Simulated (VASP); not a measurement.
# HfO2 (CdI2 type) (P-3m1) in VASP: notebook

Runs on HfO2 (CdI2 type). Level: PBE. Tasks: single point, relaxation of cell and atoms.

Program: VASP 6.6.1. These are calculated values, not measurements. Logs are shortened: lines on timing, memory, paths and dates and some standing lists are left out, and cuts for length are marked.

**1. The cell of the first run**

It takes space group P-3m1 (No. 164, trigonal). Conventional cell: a = 3.088 Å, b = 3.088 Å, c = 3.304 Å, α = 90.00°, β = 90.00°, γ = 120.00°. Within 2.6 Å of Hf (site symmetry -3m) lie 6 O at 2.00 Å. Within 2.6 Å of O (site symmetry 3m) lie 3 Hf at 2.00 Å and 6 O at 2.34 to 2.53 Å.

**2. Single point, PBE**

INCAR

```
SYSTEM = HfO2
ALGO = Normal ; EDIFF = 1E-6
ENCUT = 520 ; GGA = PE
ISIF = 2 ; ISMEAR = -1
LASPH = .TRUE. ; LCHARG = .FALSE.
LREAL = .FALSE. ; LWAVE = .FALSE.
NBANDS = 18 ; NELM = 60
PREC = Accurate ; SIGMA = 0.05
```

KPOINTS

```
k-points
0
G
  13 13 7
  0 0 0
```

POSCAR

```
HfO2
1.0
    3.0882205114      0.0000000000      0.0000000000
   -1.5441102558      2.6744774154      0.0000000000
    0.0000000000      0.0000000000      3.3044618176
Hf O
1 2
Direct
    0.0000000000      0.0000000000      0.0000000000
    0.3333333333      0.6666666667      0.2718639633
    0.6666666667      0.3333333333      0.7281360367
```

Potentials or basis: VASP PAW PBE potentials, release 64 (Hf_pv, O).

Run with:

```bash
$ cat potpaw_PBE.64/Hf_pv/POTCAR potpaw_PBE.64/O/POTCAR > POTCAR
$ mpirun -np 1 vasp_std > vasp.out
```

OUTCAR:

```text
SYSTEM = HfO2
   EDIFF = 1E-6
   ENCUT = 520
   GGA = PE
   ISIF = 2
   ISMEAR = -1
   LASPH = .TRUE.
   LREAL = .FALSE.
   NELM = 60
   PREC = Accurate

 ion  position               nearest neighbor table
   1  0.000  0.000  0.000-   2 2.00   3 2.00   3 2.00   2 2.00   3 2.00   2 2.00
   2  0.333  0.667  0.272-   1 2.00   1 2.00   1 2.00
   3  0.667  0.333  0.728-   1 2.00   1 2.00   1 2.00

  LATTYP: Found a hexagonal cell.
 ALAT       =     3.0882205114
 C/A-ratio  =     1.0700213296

  Lattice vectors:

 A1 = (   3.0882205114,   0.0000000000,   0.0000000000)
 A2 = (  -1.5441102558,   2.6744774154,   0.0000000000)
 A3 = (   0.0000000000,   0.0000000000,   3.3044618176)

Analysis of symmetry for initial positions (statically):
=====================================================================
 Subroutine PRICEL returns:
 Original cell was already a primitive cell.

 Routine SETGRP: Setting up the symmetry group for a
 hexagonal supercell.

 Subroutine GETGRP returns: Found 12 space group operations
 (whereof 12 operations were pure point group operations)
 out of a pool of 24 trial point group operations.

The static configuration has the point symmetry D_3d.

Analysis of symmetry for dynamics (positions and initial velocities):
=====================================================================
 Subroutine PRICEL returns:
 Original cell was already a primitive cell.

 Routine SETGRP: Setting up the symmetry group for a
 hexagonal supercell.

 Subroutine GETGRP returns: Found 12 space group operations
 (whereof 12 operations were pure point group operations)
 out of a pool of 24 trial point group operations.

The dynamic configuration has the point symmetry D_3d.

 Subroutine INISYM returns: Found 12 space group operations
 (whereof 12 operations are pure point group operations),
 and found     1 'primitive' translations

----------------------------------------------------------------------------------------

                                     Primitive cell

  volume of cell :      27.2928

  direct lattice vectors                    reciprocal lattice vectors
     3.088220511  0.000000000  0.000000000     0.323811074  0.186952411  0.000000000
    -1.544110256  2.674477415  0.000000000     0.000000000  0.373904821  0.000000000
     0.000000000  0.000000000  3.304461818     0.000000000  0.000000000  0.302621139

  length of vectors
     3.088220511  3.088220511  3.304461818     0.373904821  0.373904821  0.302621139

  position of ions in fractional coordinates (direct lattice)
[... 82 lines left out ...]
   LREAL  =      F    real-space projection
   EDIFFG = 0.1E-04   stopping-criterion for IOM
   NSW    =      0    number of steps for IOM
   IBRION =     -1    ionic relax: 0-MD 1-quasi-New 2-CG
   NFREE  =      0    steps in history (QN), initial steepest desc. (CG)
   ISIF   =      2    stress and relaxation
   ISYM   =      2    0-nonsym 1-usesym 2-fastsym
   POTIM  = 0.5000    time-step for ionic-motion
   TEBEG  =    0.0;   TEEND  =   0.0 temperature during run
   PSTRESS=    0.0 pullay stress
   NELECT =      22.0000    total number of electrons
   NUPDOWN=      -1.0000    fix difference up-down
   EMIN   =  10.00;   EMAX   =-10.00  energy-range for DOS
   EFERMI =   0.00;   METHOD = LEGACY
   ISMEAR =    -1;   SIGMA  =   0.05  broadening in eV -4-tet -1-fermi 0-gaus
   EFERMI_NEDOS =   21; number of points for ismear=-14 and -15
   IALGO  =     38    algorithm
   IMIX   =      4    mixing-type and parameters
     AMIX     =   0.40;   BMIX     =  1.00
     AMIX_MAG =   1.60;   BMIX_MAG =  1.00
  volume/ion in A,a.u.               =       9.10        61.39
  Fermi-wavevector in a.u.,A,eV,Ry     =   1.523584  2.879156 31.583315  2.321308
  Thomas-Fermi vector in A             =   2.632007
   LORBIT       =      0    0 simple, 1 ext, 2 COOP (PROOUT), +10 PAW based schemes
   GGA     = PE    functional components
   LHFCALC =     F    Hartree Fock is set to
   AEXX    =    0.0000 exact exchange contribution
   IVDW    =     0    specifies the selected vdW correction
   LEPSILON=     F    determine dielectric tensor
   LRPA    =     F    only Hartree local field effects (RPA)
 non-spin polarized calculation
  energy-cutoff  :      520.00
  volume of cell :       27.29
 maximum number of plane-waves:       747
 NGX is ok and might be reduce to    24
   NGX = 11   NGY = 11   NGZ = 13

 number of electron      21.9999997 magnetization

 Free energy of the ion-electron system (eV)
  ---------------------------------------------------
  ext. energy  EPLUGINS =         0.00000000
  ---------------------------------------------------
  free energy    TOTEN  =       -27.31431775 eV

  energy without entropy =      -27.31431775  energy(sigma->0) =      -27.31431775

 E-fermi :   7.1115     XC(G=0): -12.8770

 val. band max:        6.1882977602   @ k =   0.0000   0.0000   0.0000
 cond. band min:       8.2510659224   @ k =   0.4615   0.0000   0.0000
 fundamental gap:      2.0627681622
 Fermi energy:         7.1115247112

 k-point     1 :       0.0000    0.0000    0.0000
  band No.  band energies     occupation
      1     -23.5500      2.00000
      2     -22.9167      2.00000
      3     -22.9167      2.00000
      4     -13.8617      2.00000
      5      -9.5199      2.00000
      6      -0.4377      2.00000
[... 481 lines left out ...]
      5      -9.8543      2.00000
      6      -0.2291      2.00000
[... 10 lines left out ...]
     17      17.0870      0.00000
     18      17.8557      0.00000

 [... further k-points ...]

------------------------ aborting loop because EDIFF is reached ----------------------------------------

  FORCE on cell =-STRESS in cart. coord.  units (eV):
  Direction    XX          YY          ZZ          XY          YZ          ZX
  --------------------------------------------------------------------------------------
  -------------------------------------------------------------------------------------
  Total       14.2261160     14.2261160     14.5061193     -0.0000000     -0.0000000      0.0000000
  in kB      835.1201288    835.1201288    851.5572506     -0.0000000     -0.0000000      0.0000000
  external PRESSURE =     840.5991694 kB  Pullay stress =       0.0000000 kB

 VOLUME and BASIS-vectors are now :
 -----------------------------------------------------------------------------
  energy-cutoff  :      520.00
  volume of cell :       27.29
      direct lattice vectors                 reciprocal lattice vectors
     3.088220511  0.000000000  0.000000000     0.323811074  0.186952411  0.000000000
    -1.544110256  2.674477415  0.000000000     0.000000000  0.373904821  0.000000000
     0.000000000  0.000000000  3.304461818     0.000000000  0.000000000  0.302621139

 POSITION                                       TOTAL-FORCE (eV/Angst)
 -----------------------------------------------------------------------------------
      0.00000      0.00000      0.00000        -0.000000      0.000000      0.000000
     -0.00000      1.78298      0.89836         0.000000     -0.000000     -0.214537
      1.54411      0.89149      2.40610        -0.000000      0.000000      0.214537
 -----------------------------------------------------------------------------------
    total drift:                                0.000000      0.000000      0.000000

  FREE ENERGIE OF THE ION-ELECTRON SYSTEM (eV)
  ---------------------------------------------------
  free  energy   TOTEN  =       -27.3143177460 eV

  energy  without entropy=      -27.3143177459  energy(sigma->0) =      -27.31431775
```

Wall time 25 s (1 thread of Intel Xeon Platinum 8488C (Sapphire Rapids), shared host); peak memory 0.18 GiB.

Results:

```
Free energy            : -27.3143 eV
Pressure               : 84.1 GPa
Largest force          : 0.215 eV/Å
Band gap on the k mesh : 2.06 eV (least direct gap 2.79 eV)
```

Forces in eV/Å, atoms in the order of the input:
```
Hf   0.000  0.000  0.000
O    0.000  0.000 -0.215
O    0.000  0.000  0.215
```

Levels at points of the mesh, in eV from the valence-band top:
| k point | band 7 | band 8 | band 9 | band 10 | band 11 | band 12 | band 13 | band 14 | band 15 | band 16 |
| --- | --- | --- | --- | --- | --- | --- | --- | --- | --- | --- |
| (0.00, 0.00, 0.00) | -6.10 | -6.10 | -1.03 | -1.03 | 0.00 | 4.57 | 5.02 | 5.02 | 8.81 | 10.02 |

Caveat: the cell stands under pressure; spin-orbit coupling is left out, which moves the levels of the heavy elements.

**3. Single point, PBE**

INCAR

```
PREC     = Accurate       # precision mode
ENCUT    = 520            # plane-wave cutoff, eV
EDIFF    = 1E-7           # SCF threshold, eV
ISMEAR   = -1             # smearing method
SIGMA    = 0.05           # smearing width, eV
LREAL    = F              # projectors in reciprocal space
LASPH    = T              # aspherical terms in the spheres
NELM     = 60             # most SCF steps
ALGO     = Normal         # electronic algorithm
ISIF     = 2              # what is computed and relaxed
LWAVE    = F              # write WAVECAR
LCHARG   = F              # write CHGCAR
GGA      = PE             # functional
NBANDS   = 18             # bands
```

KPOINTS

```
regular mesh
0
Gamma
  13 13 7
```

POSCAR

```
HfO2
1.0
    3.0895910528      0.0000000001      0.0000000000
   -1.5447955265      2.6756643390      0.0000000000
    0.0000000000      0.0000000000      3.3012713839
Hf O
1 2
Direct
    0.0000000000      0.0000000000      0.0000000000
    0.3333333333      0.6666666667      0.2718695883
    0.6666666667      0.3333333333      0.7281304117
```

Potentials or basis: VASP PAW PBE potentials, release 64 (Hf_pv, O).

Run with:

```bash
$ cat potpaw_PBE.64/Hf_pv/POTCAR potpaw_PBE.64/O/POTCAR > POTCAR
$ mpirun -np 1 vasp_std > vasp.out
```

OUTCAR:

```text
PREC = Accurate
   ENCUT = 520
   EDIFF = 1E-7
   ISMEAR = -1
   LREAL = F
   LASPH = T
   NELM = 60
   ISIF = 2
   GGA = PE

 ion  position               nearest neighbor table
   1  0.000  0.000  0.000-   2 2.00   3 2.00   3 2.00   2 2.00   3 2.00   2 2.00
   2  0.333  0.667  0.272-   1 2.00   1 2.00   1 2.00
   3  0.667  0.333  0.728-   1 2.00   1 2.00   1 2.00

  LATTYP: Found a hexagonal cell.
 ALAT       =     3.0895910528
 C/A-ratio  =     1.0685140290

[... 696 lines left out ...]

  FORCE on cell =-STRESS in cart. coord.  units (eV):
  Direction    XX          YY          ZZ          XY          YZ          ZX
  --------------------------------------------------------------------------------------
  -------------------------------------------------------------------------------------
  Total       14.1870891     14.1870891     14.5118760     -0.0000000     -0.0000000      0.0000000
  in kB      832.8945534    832.8945535    851.9621201     -0.0000000     -0.0000000      0.0000000
  external PRESSURE =     839.2504090 kB  Pullay stress =       0.0000000 kB

 VOLUME and BASIS-vectors are now :
 -----------------------------------------------------------------------------
  energy-cutoff  :      520.00
  volume of cell :       27.29
      direct lattice vectors                 reciprocal lattice vectors
     3.089591053  0.000000000  0.000000000     0.323667431  0.186869479  0.000000000
    -1.544795526  2.675664339  0.000000000    -0.000000000  0.373738957  0.000000000
     0.000000000  0.000000000  3.301271384     0.000000000  0.000000000  0.302913600

 POSITION                                       TOTAL-FORCE (eV/Angst)
 -----------------------------------------------------------------------------------
      0.00000      0.00000      0.00000        -0.000000      0.000000      0.000000
     -0.00000      1.78378      0.89752        -0.000000      0.000000     -0.219998
      1.54480      0.89189      2.40376         0.000000     -0.000000      0.219998
 -----------------------------------------------------------------------------------
    total drift:                                0.000000      0.000000      0.000000

  FREE ENERGIE OF THE ION-ELECTRON SYSTEM (eV)
  ---------------------------------------------------
  free  energy   TOTEN  =       -27.3129149773 eV

  energy  without entropy=      -27.3129149773  energy(sigma->0) =      -27.31291498
```

OSZICAR:

```text
N       E                     dE             d eps       ncg     rms          rms(c)
DAV:   1     0.932912904682E+02    0.93291E+02   -0.12939E+04  4544   0.124E+03
DAV:   2    -0.291796826725E+02   -0.12247E+03   -0.11826E+03  5688   0.297E+02
DAV:   3    -0.328390236363E+02   -0.36593E+01   -0.36465E+01  5294   0.452E+01
DAV:   4    -0.328561807620E+02   -0.17157E-01   -0.17154E-01  5540   0.336E+00
DAV:   5    -0.328562659492E+02   -0.85187E-04   -0.85185E-04  5274   0.218E-01    0.787E+01
DAV:   6    -0.273981467445E+02    0.54581E+01   -0.18511E+01  4638   0.344E+01    0.621E+01
DAV:   7    -0.273264499584E+02    0.71697E-01   -0.71643E-01  5226   0.710E+00    0.319E+01
DAV:   8    -0.273185240374E+02    0.79259E-02   -0.76647E-02  5294   0.260E+00    0.561E+00
DAV:   9    -0.273129989910E+02    0.55250E-02   -0.21553E-02  4982   0.117E+00    0.263E+00
DAV:  10    -0.273129145012E+02    0.84490E-04   -0.20261E-03  5332   0.385E-01    0.143E-01
DAV:  11    -0.273129138190E+02    0.68224E-06   -0.10753E-04  5580   0.888E-02    0.853E-02
DAV:  12    -0.273129146367E+02   -0.81774E-06   -0.96017E-06  5344   0.260E-02    0.262E-02
DAV:  13    -0.273129151056E+02   -0.46884E-06   -0.89439E-07  5566   0.814E-03    0.896E-03
DAV:  14    -0.273129149993E+02    0.10627E-06   -0.10446E-07  3932   0.257E-03    0.139E-03
DAV:  15    -0.273129149773E+02    0.21949E-07   -0.90104E-09  2822   0.861E-04
   1 F= -.27312915E+02 E0= -.27312915E+02  d E =-.324030E-10
```

stdout:

```text
POSCAR found type information on POSCAR HfO
 POSCAR found :  2 types and       3 ions
 scaLAPACK will be used
 LDA part: xc-table for (Slater+PW92), standard interpolation
 POSCAR, INCAR and KPOINTS ok, starting setup
 FFT: planning ... GRIDC
 FFT: planning ... GRID_SOFT
 FFT: planning ... GRID
 WAVECAR not read
 entering main loop
```

Run time: 27 s. Hardware: 1 thread of Intel Xeon Platinum 8488C (Sapphire Rapids), shared host; peak memory 0.19 GiB.

What came out:

```yaml
Free_energy: -27.3129 eV
Pressure: 83.9 GPa
Largest_force: 0.220 eV/Å
Band_gap_on_the_k_mesh: 2.05 eV (least direct gap 2.77 eV)
```

Forces in eV/Å, atoms in the order of the input:
```
Hf   0.000  0.000  0.000
O    0.000  0.000 -0.220
O    0.000  0.000  0.220
```

Levels at points of the mesh, in eV from the valence-band top:
```
           k point  band 9  band 10  band 11  band 12  band 13  band 14
(0.00, 0.00, 0.00)   -1.03    -1.03     0.00     4.55     5.02     5.02
```

Caveat: the cell stands under pressure; spin-orbit coupling is left out, which moves the levels of the heavy elements.

**4. Relaxation of cell and atoms, PBE, target pressure 88 GPa, at which the enthalpy is minimised**

This run uses another cell than the first one, of 8.83 Å³/atom.

INCAR

```
  ALGO = Normal
  EDIFF = 1E-6
  EDIFFG = -0.005
  ENCUT = 600
  GGA = PE
  IBRION = 2
  ISIF = 3
  ISMEAR = -1
  LASPH = T
  LCHARG = F
  LREAL = F
  LWAVE = F
  NELM = 100
  NSW = 60
  PREC = Accurate
  PSTRESS = 880.0
  SIGMA = 0.05
```

KPOINTS

```
k-points
0
Gamma
  13 13 7
```

POSCAR

```
HfO2
1.0
    2.6739131415      0.0000000000      0.0000000000
   -1.3369565708      2.3156767081      0.0000000000
    0.0000000000      0.0000000000      4.2782610264
Hf O
1 2
Direct
    0.0000000000      0.0000000000      0.0000000000
    0.3333333333      0.6666666667      0.2500000000
    0.6666666667      0.3333333333      0.7500000000
```

Run with:

```bash
$ cat potpaw_PBE.64/Hf_pv/POTCAR potpaw_PBE.64/O/POTCAR > POTCAR
$ mpirun -np 1 vasp_std > vasp.out
```

Wall time 5.7 min (1 thread of Intel Xeon Platinum 8488C (Sapphire Rapids), shared host); peak memory 0.22 GiB.

Results (log left out):

- Free energy: -27.2324 eV
- Relaxed volume: 9.05 Å³/atom
- Relaxed cell: a = 3.077 Å, b = 3.077 Å, c = 3.309 Å, α = 90.00°, β = 90.00°, γ = 120.00°
- Space group after relaxing (to 0.1 Å): P-3m1 (No. 164)
- Energy change on relaxing (the run minimises the enthalpy): -1212.0 meV/atom
- Ionic steps: 20
- Pressure after relaxing: 88.0 GPa
- Band gap on the k mesh: 2.13 eV (least direct gap 2.85 eV)

The path:
| step | energy change (eV) | largest force (eV/Å) | pressure (GPa) | volume (Å³) |
| --- | --- | --- | --- | --- |
| 1 | 0.0000 | 5.7271 | 182.21 | 26.49 |
| 2 | -0.6847 | 5.5380 | -47.72 | 50.46 |
| 3 | -4.5862 | 1.6618 | 41.35 | 32.01 |
| 4 | -4.0831 | 0.5722 | 61.91 | 30.77 |
| 5 | -3.9162 | 0.2537 | 68.00 | 30.45 |
| 6 | -3.9226 | 0.3870 | 86.89 | 27.86 |
| 7 | -3.6198 | 0.3460 | 94.09 | 27.16 |
| 8 | -2.6604 | 0.2366 | 112.69 | 25.60 |
| 9 | -3.3355 | 0.3243 | 100.04 | 26.63 |
| 10 | -4.1940 | 1.2290 | 52.83 | 28.61 |
| 11 | -3.5926 | 0.0819 | 88.24 | 27.06 |
| 12 | -3.5829 | 0.0657 | 88.73 | 27.04 |
| 13 | -3.6208 | 0.0188 | 88.19 | 27.11 |
| 14 | -3.6301 | 0.0403 | 88.07 | 27.13 |
| 15 | -3.6433 | 0.0009 | 87.64 | 27.15 |
| 16 | -3.6449 | 0.0044 | 87.58 | 27.15 |
| 17 | -3.6345 | 0.0055 | 88.07 | 27.14 |
| 18 | -3.6359 | 0.0055 | 88.01 | 27.14 |
| 19 | -3.6362 | 0.0055 | 87.98 | 27.14 |
| 20 | -3.6360 | 0.0015 | 88.01 | 27.14 |

Final structure:
```
Hf O
1.0
     3.07747    0.00000    0.00000
    -1.53873    2.66516    0.00000
     0.00000    0.00000    3.30878
Hf O
1 2
Direct
  0.00000 0.00000 0.00000
  0.33333 0.66667 0.27077
  0.66667 0.33333 0.72923
```

Levels at points of the mesh, in eV from the valence-band top:
| k point | band 8 | band 9 | band 10 | band 11 | band 12 | band 13 | band 14 | band 15 |
| --- | --- | --- | --- | --- | --- | --- | --- | --- |
| (0.00, 0.00, 0.00) | -6.13 | -1.02 | -1.02 | 0.00 | 4.68 | 5.06 | 5.06 | 8.92 |

Caveat: the cell is relaxed towards a set pressure, so the run minimises the enthalpy, not the energy; a cell axis changed by over 15 % at a fixed basis, so the end point is rough; spin-orbit coupling is left out, which moves the levels of the heavy elements. A k mesh can miss the band edges.

(Continued in part 2 of 2.)
